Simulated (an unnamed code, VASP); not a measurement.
## GaSb: VASP beside the unnamed code

```
Ga Sb
1.0
    -1.51207    2.72808    3.14167
     1.51207   -2.72808    3.14167
     1.51207    2.72808   -3.14167
Ga Sb
1 1
Direct
  0.00000 0.00000 0.00000
  0.50000 0.50000 0.00000
```

Alike in both runs: task single point; functional PBEsol; k mesh 16 × 16 × 16; occupations gaussian, width 0.1 eV; no spin polarisation.

|  | VASP | unnamed code |
| --- | --- | --- |
| version | VASP 6.6.1 | unnamed code |
| potentials or method | VASP PAW PBE potentials, release 64 (Ga_d, Sb) | scalar-relativistic, plane waves, PAW |
| plane-wave cutoff (eV) | 520 | 420 |
| valence electrons in the cell | 18 | 28 |

```csv
,VASP,unnamed code,unnamed code less VASP
gap on the k mesh at the Fermi level (eV),none,none,-
pressure (GPa),-4.9,-4.8,+0.06
"traceless stress, the component that is largest in VASP (GPa)",-4.12,-4.09,+0.030
```

VASP's potentials were made for PBE, not for PBEsol. A gap of «none» marks a metal or a gap that the smearing closes. With one functional, cell and mesh, what is left measures potentials, basis and numerics. VASP's potentials hold 18 valence electrons a cell and the unnamed code's 28, so a difference there can come from the potentials and not from the codes.

Neither program's run includes spin-orbit coupling.

Run times:

- unnamed code: 93 s of wall time on 1 thread (processor not recorded), started by `dft run input.yaml --threads 1 --pin off --max-ram 1331MiB --backend cpu --events-out ev --progress --plain --runs-dir out`.

Each time is that of a single run on a host shared with other jobs, which can slow it. A run may also have computed things that aren't shown. The unnamed code was a development build. These times show the scale of the cost.
